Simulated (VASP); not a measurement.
# SiC (P1) in VASP: single point with r2SCAN

Aim: the single point of SiC with r2SCAN.

Everything below comes from runs of VASP 6.6.1. Logs are shortened: lines on timing, memory, paths and dates and some standing lists are left out, and cuts for length are marked.

## Step 1: The cell of the first run

The typed cell holds 4 atoms: a = 2.982 Å, b = 3.105 Å, c = 5.009 Å, α = 90.46°, β = 89.45°, γ = 116.68°.

## Step 2: Single point, r2SCAN (atoms moved at random and the cell strained at random)

Input file POSCAR:

```
SiC
1.0
    2.9812190066      0.0538195177      0.0146175285
   -1.4440004337      2.7486276886     -0.0124363408
    0.0239957865     -0.0097194694      5.0084824695
Si C
2 2
Direct
    0.3202582564      0.6731085001      0.0124574543
    0.6821205518      0.2870789238      0.4809338542
    0.3444090141      0.6889355017      0.3912676391
    0.6532121778      0.3508770745      0.8853410524
```

Input file INCAR.step1:

```
  PREC = Accurate
  ENCUT = 520
  ISMEAR = 0
  SIGMA = 0.05
  LREAL = F
  LASPH = T
  NELM = 100
  NBANDS = 16
  GGA = PE
  ALGO = Normal
  EDIFF = 1E-4
  LWAVE = T
  LCHARG = F
```

Input file INCAR.step2:

```
  PREC = Accurate
  ENCUT = 520
  EDIFF = 1E-6
  ISMEAR = 0
  SIGMA = 0.05
  LREAL = F
  LASPH = T
  NELM = 100
  ALGO = Normal
  ISIF = 2
  LWAVE = F
  LCHARG = F
  METAGGA = R2SCAN
  LMIXTAU = T
  NBANDS = 16
  ISTART = 1
```

Input file KPOINTS:

```
Automatic mesh
0
Gamma
  12 12 6
```

Potentials or basis: VASP PAW PBE potentials, release 64 (Si, C).

Started as:

```
$ cat potpaw_PBE.64/Si/POTCAR potpaw_PBE.64/C/POTCAR > POTCAR
$ cp INCAR.step1 INCAR
$ mpirun -np 1 vasp_std > vasp.out
$ cp INCAR.step2 INCAR
$ mpirun -np 1 vasp_std > vasp.out
```

OUTCAR:

```text
PREC = Accurate
   ENCUT = 520
   EDIFF = 1E-6
   ISMEAR = 0
   LREAL = F
   LASPH = T
   NELM = 100
   ISIF = 2
   METAGGA = R2SCAN
   ISTART = 1

 ion  position               nearest neighbor table
   1  0.320  0.673  0.012-   4 1.81   4 1.89   3 1.90   4 1.99   2 2.90   2 2.91   2 3.06
   2  0.682  0.287  0.481-   3 1.73   3 1.85   3 1.98   4 2.04   1 2.90   1 2.91   1 3.06
   3  0.344  0.689  0.391-   2 1.73   2 1.85   1 1.90   2 1.98
   4  0.653  0.351  0.885-   1 1.81   1 1.89   1 1.99   2 2.04

  LATTYP: Found a triclinic cell.
 ALAT       =     2.9817405953
 B/A-ratio  =     1.0412960045
 C/A-ratio  =     1.6797401457
 COS(alpha) =     0.0079514487
 COS(beta)  =     0.0096573825
 COS(gamma) =     0.4490348562

  Lattice vectors:

 A1 = (  -2.9812190066,  -0.0538195177,  -0.0146175285)
 A2 = (  -1.4440004337,   2.7486276886,  -0.0124363408)
 A3 = (  -0.0239957865,   0.0097194694,  -5.0084824695)

Analysis of symmetry for initial positions (statically):
=====================================================================
 Subroutine PRICEL returns:
 Original cell was already a primitive cell.

 Routine SETGRP: Setting up the symmetry group for a
 triclinic supercell.

 Subroutine GETGRP returns: Found  1 space group operations
 (whereof  1 operations were pure point group operations)
 out of a pool of  2 trial point group operations.

The static configuration has the point symmetry C_1 .

Analysis of symmetry for dynamics (positions and initial velocities):
=====================================================================
 Subroutine PRICEL returns:
 Original cell was already a primitive cell.

 Routine SETGRP: Setting up the symmetry group for a
 triclinic supercell.

 Subroutine GETGRP returns: Found  1 space group operations
 (whereof  1 operations were pure point group operations)
 out of a pool of  2 trial point group operations.

The dynamic configuration has the point symmetry C_1 .

 Subroutine INISYM returns: Found  1 space group operations
 (whereof  1 operations are pure point group operations),
 and found     1 'primitive' translations

----------------------------------------------------------------------------------------

                                     Primitive cell

  volume of cell :      41.4289

  direct lattice vectors                    reciprocal lattice vectors
     2.981219007  0.053819518  0.014617528     0.332288042  0.174562926 -0.001253245
    -1.444000434  2.748627689 -0.012436341    -0.006509854  0.360401250  0.000730584
     0.023995787 -0.009719469  5.008482469    -0.000985965  0.000385425  0.199666748

  length of vectors
     2.981740595  3.104874568  5.008549382     0.375352006  0.360460778  0.199669554

  position of ions in fractional coordinates (direct lattice)
     0.320258256  0.673108500  0.012457454
     0.682120552  0.287078924  0.480933854
     0.344409014  0.688935502  0.391267639
     0.653212178  0.350877074  0.885341052

  ion indices of the primitive-cell ions
   primitive index   ion index
                 1           1
                 2           2
                 3           3
                 4           4

----------------------------------------------------------------------------------------

 KPOINTS: Automatic mesh

Automatic generation of k-mesh.
 Grid dimensions read from file:
 generate k-points for:   12   12    6

 Generating k-lattice:

  Cartesian coordinates                     Fractional coordinates (reciprocal lattice)
     0.027690670  0.014546910 -0.000104437     0.083333333  0.000000000 -0.000000000
    -0.000542488  0.030033437  0.000060882    -0.000000000  0.083333333 -0.000000000
    -0.000164328  0.000064237  0.033277791    -0.000000000  0.000000000  0.166666667

  Length of vectors
     0.031279334  0.030038398  0.033278259

  Shift w.r.t. Gamma in fractional coordinates (k-lattice)
     0.000000000  0.000000000  0.000000000

 Subroutine IBZKPT returns following result:
 ===========================================

 Found    436 irreducible k-points:

 Following reciprocal coordinates:
            Coordinates               Weight
  0.000000  0.000000  0.000000      1.000000
  0.083333  0.000000 -0.000000      2.000000
  0.166667  0.000000 -0.000000      2.000000
  0.250000  0.000000 -0.000000      2.000000
  0.333333  0.000000 -0.000000      2.000000
  0.416667  0.000000 -0.000000      2.000000
[... 16 lines left out ...]
  0.250000  0.166667 -0.000000      2.000000
  0.333333  0.166667 -0.000000      2.000000
 [... further k-points ...]
   k-points           NKPTS =    436   k-points in BZ     NKDIM =    436   number of bands    NBANDS=     16
   number of dos      NEDOS =    301   number of ions     NIONS =      4
   total plane-waves  NPLWV =  23040
   dimension x,y,z NGX =    24 NGY =   24 NGZ =   40
   dimension x,y,z NGXF=    48 NGYF=   48 NGZF=   80
   ions per type =               2   2
   NGX,Y,Z   is equivalent  to a cutoff of  13.38, 12.85, 13.28 a.u.
   NGXF,Y,Z  is equivalent  to a cutoff of  26.76, 25.70, 26.55 a.u.
 SYSTEM =  unknown system
   PREC   = accura    normal or accurate (medium, high low for compatibility)
   ISTART =      1    job   : 0-new  1-cont  2-samecut
   ICHARG =      0    charge: 1-file 2-atom 10-const
   ISPIN  =      1    spin polarized calculation?
   LNONCOLLINEAR =      F non collinear calculations
   LSORBIT =      F    spin-orbit coupling
   LASPH  =      T    aspherical Exc in radial PAW
   ENCUT  =  520.0 eV  38.22 Ry    6.18 a.u.   5.54  5.77  9.31*2*pi/ulx,y,z
   NELM   =    100;   NELMIN=  2; NELMDL=  0     # of ELM steps
   EDIFF  = 0.1E-05   stopping-criterion for ELM
   LREAL  =      F    real-space projection
   EDIFFG = 0.1E-04   stopping-criterion for IOM
   NSW    =      0    number of steps for IOM
   IBRION =     -1    ionic relax: 0-MD 1-quasi-New 2-CG
   NFREE  =      0    steps in history (QN), initial steepest desc. (CG)
   ISIF   =      2    stress and relaxation
   ISYM   =      2    0-nonsym 1-usesym 2-fastsym
   POTIM  = 0.5000    time-step for ionic-motion
   TEBEG  =    0.0;   TEEND  =   0.0 temperature during run
   PSTRESS=    0.0 pullay stress
   NELECT =      16.0000    total number of electrons
   NUPDOWN=      -1.0000    fix difference up-down
   EMIN   =  10.00;   EMAX   =-10.00  energy-range for DOS
   EFERMI =   0.00;   METHOD = LEGACY
   ISMEAR =     0;   SIGMA  =   0.05  broadening in eV -4-tet -1-fermi 0-gaus
   EFERMI_NEDOS =   21; number of points for ismear=-14 and -15
   IALGO  =     38    algorithm
   IMIX   =      4    mixing-type and parameters
     AMIX     =   0.40;   BMIX     =  1.00
     AMIX_MAG =   1.60;   BMIX_MAG =  1.00
  volume/ion in A,a.u.               =      10.36        69.89
  Fermi-wavevector in a.u.,A,eV,Ry     =   1.192194  2.252920 19.338325  1.421327
  Thomas-Fermi vector in A             =   2.328238
   LORBIT       =      0    0 simple, 1 ext, 2 COOP (PROOUT), +10 PAW based schemes
   METAGGA = R2SCAN    functional components
   LHFCALC =     F    Hartree Fock is set to
   AEXX    =    0.0000 exact exchange contribution
   IVDW    =     0    specifies the selected vdW correction
   LEPSILON=     F    determine dielectric tensor
   LRPA    =     F    only Hartree local field effects (RPA)
 non-spin polarized calculation
 Gauss-broadening in eV      SIGMA  =   0.05
  energy-cutoff  :      520.00
  volume of cell :       41.43
 maximum number of plane-waves:      1138
 NGX is ok and might be reduce to    24

 number of electron      16.0000000 magnetization

 Free energy of the ion-electron system (eV)
  ---------------------------------------------------
  ext. energy  EPLUGINS =         0.00000000
  ---------------------------------------------------
  free energy    TOTEN  =       -37.66893111 eV

  energy without entropy =      -37.66893111  energy(sigma->0) =      -37.66893111

 E-fermi :   9.0112     XC(G=0): -11.9326

 val. band max:        8.7249589480   @ k =   0.0000   0.0000   0.0000
 cond. band min:       9.9362819039   @ k =   0.5000   0.5000  -0.0000
 fundamental gap:      1.2113229559
 Fermi energy:         9.0112451845

 k-point     1 :       0.0000    0.0000    0.0000
  band No.  band energies     occupation
      1      -8.3448      2.00000
      2      -4.5278      2.00000
      3      -0.5766      2.00000
      4       5.1583      2.00000
      5       7.2182      2.00000
      6       7.8724      2.00000
[... 8 lines left out ...]
     15      18.5285      0.00000
     16      19.2801      0.00000

 k-point     2 :       0.0833    0.0000   -0.0000
  band No.  band energies     occupation
      1      -8.2204      2.00000
      2      -4.4213      2.00000
      3      -0.4605      2.00000
      4       4.8320      2.00000
      5       6.6764      2.00000
      6       7.6366      2.00000
[... 8 lines left out ...]
     15      18.4118      0.00000
     16      19.3103      0.00000

 k-point     3 :       0.1667    0.0000   -0.0000
  band No.  band energies     occupation
      1      -7.8510      2.00000
      2      -4.1115      2.00000
      3      -0.1227      2.00000
      4       3.8406      2.00000
      5       5.6685      2.00000
      6       6.7468      2.00000
[... 8 lines left out ...]
     15      18.4501      0.00000
     16      18.9258      0.00000

 k-point     4 :       0.2500    0.0000   -0.0000
  band No.  band energies     occupation
      1      -7.2502      2.00000
      2      -3.6373      2.00000
      3       0.3736      2.00000
      4       2.4339      2.00000
      5       4.6773      2.00000
      6       5.6346      2.00000
[... 8 lines left out ...]
     15      18.7144      0.00000
     16      19.9684      0.00000
[... 324 lines left out ...]
 k-point    22 :       0.1667    0.1667   -0.0000
  band No.  band energies     occupation
      1      -6.9938      2.00000
      2      -3.4818      2.00000
      3       0.4630      2.00000
      4       1.9424      2.00000
      5       3.8612      2.00000
      6       5.3713      2.00000
[... 8 lines left out ...]
     15      19.2590      0.00000
     16      20.1181      0.00000

 k-point    23 :       0.2500    0.1667   -0.0000
  band No.  band energies     occupation
      1      -6.2331      2.00000
      2      -3.0403      2.00000
      3       0.4410      2.00000
      4       1.8702      2.00000
      5       2.8229      2.00000
      6       4.4218      2.00000
[... 8 lines left out ...]
     15      20.0551      0.00000
     16      20.9461      0.00000

 k-point    24 :       0.3333    0.1667   -0.0000
  band No.  band energies     occupation
      1      -5.3630      2.00000
      2      -2.8774      2.00000
      3       0.0630      2.00000
      4       1.9983      2.00000
      5       2.6346      2.00000
      6       3.4887      2.00000
[... 8 lines left out ...]
     15      20.2259      0.00000
     16      21.2020      0.00000

 [... further k-points ...]

------------------------ aborting loop because EDIFF is reached ----------------------------------------

  FORCE on cell =-STRESS in cart. coord.  units (eV):
  Direction    XX          YY          ZZ          XY          YZ          ZX
  --------------------------------------------------------------------------------------
  -------------------------------------------------------------------------------------
  Total        3.5563851     -1.9390746     -0.1026097     -1.1434190      1.0526886     -0.6551285
  in kB      137.5358188    -74.9896889     -3.9682192    -44.2193587     40.7105482    -25.3357359
  external PRESSURE =      19.5259702 kB  Pullay stress =       0.0000000 kB

 VOLUME and BASIS-vectors are now :
 -----------------------------------------------------------------------------
  energy-cutoff  :      520.00
  volume of cell :       41.43
      direct lattice vectors                 reciprocal lattice vectors
     2.981219007  0.053819518  0.014617528     0.332288042  0.174562926 -0.001253245
    -1.444000434  2.748627689 -0.012436341    -0.006509854  0.360401250  0.000730584
     0.023995787 -0.009719469  5.008482469    -0.000985965  0.000385425  0.199666748

 POSITION                                       TOTAL-FORCE (eV/Angst)
 -----------------------------------------------------------------------------------
     -0.01691      1.86724      0.05870        -0.625338      0.928961     -1.320768
      1.63055      0.82111      2.41515        -1.684662      4.183298      3.706017
      0.04132      1.90836      1.95612         1.002980     -3.712596     -1.888227
      1.46195      0.99098      4.43940         1.307019     -1.399663     -0.497022
 -----------------------------------------------------------------------------------
    total drift:                               -0.000032      0.000006      0.000505

  FREE ENERGIE OF THE ION-ELECTRON SYSTEM (eV)
  ---------------------------------------------------
  free  energy   TOTEN  =       -37.6689311068 eV

  energy  without entropy=      -37.6689311068  energy(sigma->0) =      -37.66893111
```

Wall time 8.3 min (1 thread of AMD EPYC 9R45 (Zen 5), shared host); peak memory 0.32 GiB.

Results:

| Item | Value |
| --- | --- |
| Free energy | -37.6689 eV |
| Pressure | 2.0 GPa |
| Largest force | 5.837 eV/Å |
| Band gap on the k mesh | 1.21 eV (least direct gap 3.61 eV) |

Forces on the atoms (eV/Å):
```
Si  -0.625  0.929 -1.321
Si  -1.685  4.183  3.706
C    1.003 -3.713 -1.888
C    1.307 -1.400 -0.497
```

Levels at points of the mesh, in eV from the valence-band top:
```csv
k point,band 5,band 6,band 7,band 8,band 9,band 10,band 11,band 12
"(0.00, 0.00, 0.00)",-1.51,-0.85,-0.29,0.00,4.00,5.77,6.46,6.65
"(0.50, 0.00, 0.00)",-5.97,-4.29,-3.55,-1.84,2.08,3.93,6.53,7.39
"(0.00, 0.50, 0.00)",-6.02,-3.98,-3.38,-1.22,3.46,4.53,7.57,8.27
"(0.50, 0.50, 0.00)",-5.84,-5.31,-3.43,-2.40,1.21,4.02,6.15,6.59
"(0.00, 0.00, 0.50)",-3.38,-1.04,-0.98,-0.71,4.68,5.29,6.65,7.01
"(0.50, 0.00, 0.50)",-3.97,-3.20,-2.70,-2.17,2.64,3.17,4.91,5.26
"(0.00, 0.50, 0.50)",-3.17,-2.88,-2.37,-2.07,2.85,3.51,5.35,5.83
"(0.50, 0.50, 0.50)",-5.01,-3.29,-2.77,-2.25,2.09,2.87,4.80,5.27
```

Caveat: the cell differs from its parent crystal (atoms moved at random and the cell strained at random); the stress differs along the axes, from -7 to 14 GPa; the PAW data sets were made with another functional, which shifts forces and pressure a little. A k mesh can miss the band edges.
